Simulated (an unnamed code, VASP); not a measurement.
# One calculation of Cu, two programs

```
Cu
1.0
     0.00000    1.75882    1.75882
     1.75882    0.00000    1.75882
     1.75882    1.75882    0.00000
Cu
1
Cartesian
  0.0000 0.0000 0.0000
```

Alike in both runs: task single point; functional LDA; k mesh 15 × 15 × 15; no spin polarisation.

|  | VASP | unnamed code |
| --- | --- | --- |
| version | VASP 6.6.1 | unnamed code |
| potentials or method | VASP PAW LDA potentials, release 64 (Cu), cutoff 520 eV | plane waves (420 eV) with PAW, scalar-relativistic |
| occupations | methfessel-paxton of order 1, width 0.1 eV | cold, width 0.1 eV |
| valence electrons in the cell | 11 | 19 |

|  | VASP | unnamed code | unnamed code less VASP |
| --- | --- | --- | --- |
| pressure (GPa) | 0.7 | -0.1 | -0.82 |

LDA's correlation is that of Perdew and Zunger in VASP and of Perdew and Wang (1992) in the unnamed code. VASP's potentials hold 11 valence electrons a cell and the unnamed code's 19, so a difference there can come from the potentials and not from the codes.

Cost of the runs:

|  | VASP | unnamed code |
| --- | --- | --- |
| wall time | not given | 1.3 s |
| run on | 1 core | 2 threads |
| processor | Intel Xeon 6975P-C | Arm Neoverse N1 |
| launch command | `mpirun -np 1 vasp_std > vasp.out` | `dft run input.yaml --threads 2 --pin off --max-ram 5120MiB --backend cpu --events-out ev --progress --plain --runs-dir out` |

Each time is that of a single run on a host shared with other jobs, which can slow it. A run may also have computed things that aren't shown. The unnamed code was a development build. These times show the scale of the cost.
